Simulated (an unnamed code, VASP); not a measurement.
One calculation of BaSi2C2, two programs

```
CELL_PARAMETERS angstrom
3.10026 -4.48192 0.00000
3.10026 4.48192 0.00000
0.00000 0.00000 4.10112
ATOMIC_POSITIONS crystal
Ba 0.00000 0.00000 0.50000
Si 0.62655 0.37345 0.50000
Si 0.37345 0.62655 0.50000
C 0.60841 0.60841 0.00000
C 0.39159 0.39159 0.00000
```

Alike in both runs: functional PBE; k mesh 6 × 6 × 4; occupations gaussian, width 0.1 eV; no spin polarisation.

The unnamed code relaxed the structure, and its values are those at the end. VASP's run is a single point on that final structure, the one shown.

```csv
,VASP,unnamed code
version,VASP 6.6.1,unnamed code
potentials or method,"VASP PAW PBE potentials, release 64 (Ba_sv, Si, C)","scalar-relativistic, plane waves, PAW"
plane-wave cutoff (eV),520,420
valence electrons in the cell,26,26
```

The unnamed code gave:

```
gap on the k mesh at the Fermi level (eV) : none
pressure (GPa)                            : 0.1
rms of the force components (eV/Å)        : 0.011
```

Estimate VASP's values.

gap on the k mesh at the Fermi level (eV): none; pressure (GPa): 0.5; rms of the force components (eV/Å): 0.023.

A gap of «none» marks a metal or a gap that the smearing closes. The functional is the same, so the differences come from potentials, cutoffs and numerics.

The k mesh is coarse, so the values compare programs but aren't converged. Neither program's run includes spin-orbit coupling.

Run times:

- unnamed code: 227 s of wall time on 1 thread of an Arm Neoverse N1, started by `dft run input.yaml --threads 1 --pin off --max-ram 2560MiB --backend cpu --events-out ev --progress --plain --runs-dir out`.

Each time is that of a single run on a shared host, so it is rough. The unnamed code's time covers its whole relaxation, of 23 steps. The unnamed code was a development build. These times show the scale of the cost.
